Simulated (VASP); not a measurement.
# W2N3 (P6_3/mmc) in VASP: a series of runs

W2N3 is run at these levels: PBE+D3(BJ); tasks: single point.

All numbers are computed with VASP 6.6.1; they aren't measurements. Logs are shortened: lines on timing, memory, paths and dates and some standing lists are left out, and cuts for length are marked.

## 1. The cell of the first run

It takes space group P6_3/mmc (No. 194, hexagonal). Conventional cell: a = 3.126 Å, b = 3.126 Å, c = 14.080 Å, α = 90.00°, β = 90.00°, γ = 120.00°. W (site symmetry 3m) has 6 N at 2.08 to 2.25 Å and 1 W at 2.69 Å within 2.7 Å. N (site symmetry 3m) has 3 W at 2.08 Å and 1 N at 2.37 Å within 2.7 Å. N (site symmetry -6m2) has 6 W at 2.25 Å and 2 N at 2.37 Å within 3.0 Å.

## 2. Single point, PBE+D3(BJ) (strain +0.080 along x and y, -0.080 along z)

INCAR

```
  PREC = Accurate
  ENCUT = 520
  EDIFF = 1E-6
  ISMEAR = 0
  SIGMA = 0.15
  LREAL = F
  LASPH = T
  NELM = 80
  ALGO = Normal
  ISIF = 2
  LWAVE = F
  LCHARG = F
  GGA = PE
  IVDW = 12
  NBANDS = 54
```

KPOINTS

```
regular mesh
0
Gamma
  18 18 4
```

POSCAR

```
W2N3
1.0
    3.1262719401      0.0000000000      0.0000000000
   -1.5631359700      2.7074309192      0.0000000000
    0.0000000000      0.0000000000     14.0802007088
W N
4 6
Direct
    0.6666666667      0.3333333333      0.1546446963
    0.3333333333      0.6666666667      0.8453553037
    0.3333333333      0.6666666667      0.6546446963
    0.6666666667      0.3333333333      0.3453553037
    0.6666666667      0.3333333333      0.9182231591
    0.3333333333      0.6666666667      0.0817768409
    0.3333333333      0.6666666667      0.4182231591
    0.6666666667      0.3333333333      0.5817768409
    0.6666666667      0.3333333333      0.7500000000
    0.3333333333      0.6666666667      0.2500000000
```

Potentials or basis: VASP PAW PBE potentials, release 64 (W_sv, N).

The run is started by

```
$ cat potpaw_PBE.64/W_sv/POTCAR potpaw_PBE.64/N/POTCAR > POTCAR
$ mpirun -np 1 vasp_std > vasp.out
```

OUTCAR:

```text
PREC = Accurate
   ENCUT = 520
   EDIFF = 1E-6
   ISMEAR = 0
   LREAL = F
   LASPH = T
   NELM = 80
   ISIF = 2
   GGA = PE
   IVDW = 12
 IVDW          = 12

 ion  position               nearest neighbor table
   1  0.667  0.333  0.155-   6 2.08   6 2.08   6 2.08  10 2.25  10 2.25  10 2.25   4 2.69
   2  0.333  0.667  0.845-   5 2.08   5 2.08   5 2.08   9 2.25   9 2.25   9 2.25   3 2.69
   3  0.333  0.667  0.655-   8 2.08   8 2.08   8 2.08   9 2.25   9 2.25   9 2.25   2 2.69
   4  0.667  0.333  0.345-   7 2.08   7 2.08   7 2.08  10 2.25  10 2.25  10 2.25   1 2.69
   5  0.667  0.333  0.918-   2 2.08   2 2.08   2 2.08
   6  0.333  0.667  0.082-   1 2.08   1 2.08   1 2.08
   7  0.333  0.667  0.418-   4 2.08   4 2.08   4 2.08
   8  0.667  0.333  0.582-   3 2.08   3 2.08   3 2.08
   9  0.667  0.333  0.750-   2 2.25   3 2.25   2 2.25   3 2.25   2 2.25   3 2.25
  10  0.333  0.667  0.250-   1 2.25   4 2.25   1 2.25   4 2.25   1 2.25   4 2.25

  LATTYP: Found a hexagonal cell.
 ALAT       =     3.1262719401
 C/A-ratio  =     4.5038310737

  Lattice vectors:

 A1 = (   3.1262719401,   0.0000000000,   0.0000000000)
 A2 = (  -1.5631359700,   2.7074309192,   0.0000000000)
 A3 = (   0.0000000000,   0.0000000000,  14.0802007088)

Analysis of symmetry for initial positions (statically):
=====================================================================
 Subroutine PRICEL returns:
 Original cell was already a primitive cell.

 Routine SETGRP: Setting up the symmetry group for a
 hexagonal supercell.

 Subroutine GETGRP returns: Found 24 space group operations
 (whereof 12 operations were pure point group operations)
 out of a pool of 24 trial point group operations.

The static configuration has the point symmetry D_3d.
 The point group associated with its full space group is D_6h.

Analysis of symmetry for dynamics (positions and initial velocities):
=====================================================================
 Subroutine PRICEL returns:
 Original cell was already a primitive cell.

 Routine SETGRP: Setting up the symmetry group for a
 hexagonal supercell.

 Subroutine GETGRP returns: Found 24 space group operations
 (whereof 12 operations were pure point group operations)
 out of a pool of 24 trial point group operations.

The dynamic configuration has the point symmetry D_3d.
 The point group associated with its full space group is D_6h.

 Subroutine INISYM returns: Found 24 space group operations
 (whereof 12 operations are pure point group operations),
 and found     1 'primitive' translations

----------------------------------------------------------------------------------------

                                     Primitive cell

  volume of cell :     119.1771

  direct lattice vectors                    reciprocal lattice vectors
     3.126271940  0.000000000  0.000000000     0.319869806  0.184676919  0.000000000
    -1.563135970  2.707430919  0.000000000     0.000000000  0.369353838  0.000000000
     0.000000000  0.000000000 14.080200709     0.000000000  0.000000000  0.071021715

  length of vectors
     3.126271940  3.126271940 14.080200709     0.369353838  0.369353838  0.071021715

  position of ions in fractional coordinates (direct lattice)
     0.666666667  0.333333333  0.154644696
     0.333333333  0.666666667  0.845355304
     0.333333333  0.666666667  0.654644696
     0.666666667  0.333333333  0.345355304
     0.666666667  0.333333333  0.918223159
     0.333333333  0.666666667  0.081776841
     0.333333333  0.666666667  0.418223159
     0.666666667  0.333333333  0.581776841
     0.666666667  0.333333333  0.750000000
     0.333333333  0.666666667  0.250000000

  ion indices of the primitive-cell ions
   primitive index   ion index
                 1           1
                 2           2
                 3           3
                 4           4
                 5           5
                 6           6
                 7           7
                 8           8
                 9           9
                10          10

----------------------------------------------------------------------------------------

 KPOINTS: regular mesh

Automatic generation of k-mesh.
 Grid dimensions read from file:
 generate k-points for:   18   18    4

 Generating k-lattice:

  Cartesian coordinates                     Fractional coordinates (reciprocal lattice)
     0.017770545  0.010259829  0.000000000     0.055555556 -0.000000000  0.000000000
     0.000000000  0.020519658  0.000000000     0.000000000  0.055555556  0.000000000
     0.000000000  0.000000000  0.017755429     0.000000000  0.000000000  0.250000000

  Length of vectors
     0.020519658  0.020519658  0.017755429

  Shift w.r.t. Gamma in fractional coordinates (k-lattice)
     0.000000000  0.000000000  0.000000000

 Subroutine IBZKPT returns following result:
 ===========================================

 Found    111 irreducible k-points:

 Following reciprocal coordinates:
            Coordinates               Weight
  0.000000  0.000000  0.000000      1.000000
  0.055556 -0.000000  0.000000      6.000000
  0.111111 -0.000000  0.000000      6.000000
  0.166667  0.000000  0.000000      6.000000
  0.222222  0.000000  0.000000      6.000000
  0.277778 -0.000000  0.000000      6.000000
[... 16 lines left out ...]
  0.333333  0.111111  0.000000     12.000000
  0.388889  0.111111  0.000000     12.000000
 [... further k-points ...]
   k-points           NKPTS =    111   k-points in BZ     NKDIM =    111   number of bands    NBANDS=     54
   number of dos      NEDOS =    301   number of ions     NIONS =     10
   total plane-waves  NPLWV =  62208
   dimension x,y,z NGX =    24 NGY =   24 NGZ =  108
   dimension x,y,z NGXF=    48 NGYF=   48 NGZF=  216
   ions per type =               4   6
   NGX,Y,Z   is equivalent  to a cutoff of  12.76, 12.76, 12.75 a.u.
   NGXF,Y,Z  is equivalent  to a cutoff of  25.52, 25.52, 25.50 a.u.
 SYSTEM =  unknown system
   PREC   = accura    normal or accurate (medium, high low for compatibility)
   ISTART =      0    job   : 0-new  1-cont  2-samecut
   ICHARG =      2    charge: 1-file 2-atom 10-const
   ISPIN  =      1    spin polarized calculation?
   LNONCOLLINEAR =      F non collinear calculations
   LSORBIT =      F    spin-orbit coupling
   LASPH  =      T    aspherical Exc in radial PAW
   ENCUT  =  520.0 eV  38.22 Ry    6.18 a.u.   5.81  5.81 26.18*2*pi/ulx,y,z
   NELM   =     80;   NELMIN=  2; NELMDL= -5     # of ELM steps
   EDIFF  = 0.1E-05   stopping-criterion for ELM
   LREAL  =      F    real-space projection
   EDIFFG = 0.1E-04   stopping-criterion for IOM
   NSW    =      0    number of steps for IOM
   IBRION =     -1    ionic relax: 0-MD 1-quasi-New 2-CG
   NFREE  =      0    steps in history (QN), initial steepest desc. (CG)
   ISIF   =      2    stress and relaxation
   ISYM   =      2    0-nonsym 1-usesym 2-fastsym
   POTIM  = 0.5000    time-step for ionic-motion
   TEBEG  =    0.0;   TEEND  =   0.0 temperature during run
   PSTRESS=    0.0 pullay stress
   NELECT =      86.0000    total number of electrons
   NUPDOWN=      -1.0000    fix difference up-down
   EMIN   =  10.00;   EMAX   =-10.00  energy-range for DOS
   EFERMI =   0.00;   METHOD = LEGACY
   ISMEAR =     0;   SIGMA  =   0.15  broadening in eV -4-tet -1-fermi 0-gaus
   EFERMI_NEDOS =   21; number of points for ismear=-14 and -15
   IALGO  =     38    algorithm
   IMIX   =      4    mixing-type and parameters
     AMIX     =   0.40;   BMIX     =  1.00
     AMIX_MAG =   1.60;   BMIX_MAG =  1.00
  volume/ion in A,a.u.               =      11.92        80.42
  Fermi-wavevector in a.u.,A,eV,Ry     =   1.468396  2.774867 29.336720  2.156188
  Thomas-Fermi vector in A             =   2.583899
   LORBIT       =      0    0 simple, 1 ext, 2 COOP (PROOUT), +10 PAW based schemes
   GGA     = PE    functional components
   LHFCALC =     F    Hartree Fock is set to
   AEXX    =    0.0000 exact exchange contribution
   IVDW    =    12    specifies the selected vdW correction
   LEPSILON=     F    determine dielectric tensor
   LRPA    =     F    only Hartree local field effects (RPA)
 non-spin polarized calculation
 Gauss-broadening in eV      SIGMA  =   0.15
  energy-cutoff  :      520.00
  volume of cell :      119.18
 maximum number of plane-waves:      3238
 NGX is ok and might be reduce to    24

 number of electron      85.9999995 magnetization

 Free energy of the ion-electron system (eV)
  ---------------------------------------------------
  ext. energy  EPLUGINS =         0.00000000
  ---------------------------------------------------
  free energy    TOTEN  =       -99.94988794 eV

  energy without entropy =      -99.87886103  energy(sigma->0) =      -99.91437449

 E-fermi :   8.0137     XC(G=0): -12.1465

 val. band max:        8.0104647649   @ k =   0.2778   0.1667   0.0000
 cond. band min:       8.0229198725   @ k =   0.1111   0.1111   0.0000
 fundamental gap:      0.0124551076
 Fermi energy:         8.0137139497

 k-point     1 :       0.0000    0.0000    0.0000
  band No.  band energies     occupation
      1     -67.3790      2.00000
      2     -67.3790      2.00000
      3     -67.3397      2.00000
      4     -67.3396      2.00000
      5     -31.8526      2.00000
      6     -31.8508      2.00000
[... 46 lines left out ...]
     53      10.5998      0.00000
     54      10.9522      0.00000

 k-point     2 :       0.0556   -0.0000    0.0000
  band No.  band energies     occupation
      1     -67.3783      2.00000
      2     -67.3783      2.00000
      3     -67.3390      2.00000
      4     -67.3389      2.00000
      5     -31.8500      2.00000
      6     -31.8482      2.00000
[... 46 lines left out ...]
     53      10.7285      0.00000
     54      10.9174      0.00000
[... 1195 lines left out ...]
     53      10.9720      0.00000
     54      11.1869      0.00000

 k-point    24 :       0.3889    0.1111    0.0000
  band No.  band energies     occupation
      1     -67.3567      2.00000
      2     -67.3567      2.00000
      3     -67.3179      2.00000
      4     -67.3179      2.00000
      5     -31.8211      2.00000
      6     -31.8210      2.00000
[... 46 lines left out ...]
     53      11.0126      0.00000
     54      11.1903      0.00000

 [... further k-points ...]

------------------------ aborting loop because EDIFF is reached ----------------------------------------

 Edisp (eV)   -3.15631

 E8    (eV) :    -1.3585

  FORCE on cell =-STRESS in cart. coord.  units (eV):
  Direction    XX          YY          ZZ          XY          YZ          ZX
  --------------------------------------------------------------------------------------
  -------------------------------------------------------------------------------------
  Total     -27.87043   -27.87043    15.45862    -0.00000     0.00000     0.00000
  in kB    -374.68067  -374.68067   207.82051    -0.00000     0.00000     0.00000
  external pressure =     -180.51 kB  Pullay stress =        0.00 kB

 VOLUME and BASIS-vectors are now :
 -----------------------------------------------------------------------------
  energy-cutoff  :      520.00
  volume of cell :      119.18
      direct lattice vectors                 reciprocal lattice vectors
     3.126271940  0.000000000  0.000000000     0.319869806  0.184676919  0.000000000
    -1.563135970  2.707430919  0.000000000     0.000000000  0.369353838  0.000000000
     0.000000000  0.000000000 14.080200709     0.000000000  0.000000000  0.071021715

 POSITION                                       TOTAL-FORCE (eV/Angst)
 -----------------------------------------------------------------------------------
      1.56314      0.90248      2.17743        -0.000000      0.000000     -2.026680
     -0.00000      1.80495     11.90277        -0.000000     -0.000000      2.026680
     -0.00000      1.80495      9.21753         0.000000      0.000000     -2.026680
      1.56314      0.90248      4.86267         0.000000     -0.000000      2.026680
      1.56314      0.90248     12.92877        -0.000000      0.000000      0.412525
     -0.00000      1.80495      1.15143         0.000000     -0.000000     -0.412525
     -0.00000      1.80495      5.88867        -0.000000     -0.000000      0.412525
      1.56314      0.90248      8.19153         0.000000      0.000000     -0.412525
      1.56314      0.90248     10.56015        -0.000000     -0.000000      0.000000
     -0.00000      1.80495      3.52005         0.000000      0.000000      0.000000
 -----------------------------------------------------------------------------------
    total drift:                               -0.000000      0.000000     -0.000000

  FREE ENERGIE OF THE ION-ELECTRON SYSTEM (eV)
  ---------------------------------------------------
  free  energy   TOTEN  =      -103.1061957921 eV

  energy  without entropy=     -103.0351688801  energy(sigma->0) =     -103.07068234
```

It took 15 min on 1 thread of Intel Xeon Platinum 8259CL at 2.50GHz (Skylake/Cascade Lake), shared host; peak memory 0.6 GiB.

Results:

```yaml
Free_energy: -103.1062 eV
Pressure: -18.1 GPa
Largest_force: 2.027 eV/Å
Band_gap_on_the_k_mesh: zero (bands 43 and 44 overlap by 1.82 eV)
Dispersion_energy_per_atom: -0.316 eV
```

Forces in eV/Å, atoms in the order of the input:
```
W    0.000  0.000 -2.027
W    0.000  0.000  2.027
W    0.000  0.000 -2.027
W    0.000  0.000  2.027
N    0.000  0.000  0.413
N    0.000  0.000 -0.413
N    0.000  0.000  0.413
N    0.000  0.000 -0.413
N    0.000  0.000  0.000
N    0.000  0.000  0.000
```

Stress tensor (GPa, compression positive):
```
-37.47   0.00   0.00
  0.00 -37.47   0.00
  0.00   0.00  20.78
```

Caveat: the cell differs from its parent crystal (strain +0.080 along x and y, -0.080 along z); the stress differs along the axes, from -37 to 21 GPa; spin-orbit coupling is left out, which moves the levels of the heavy elements; forces of over 1 eV/Å act on the atoms, so gaps and moduli don't describe the material at rest.

(Continued in part 2 of 2.)
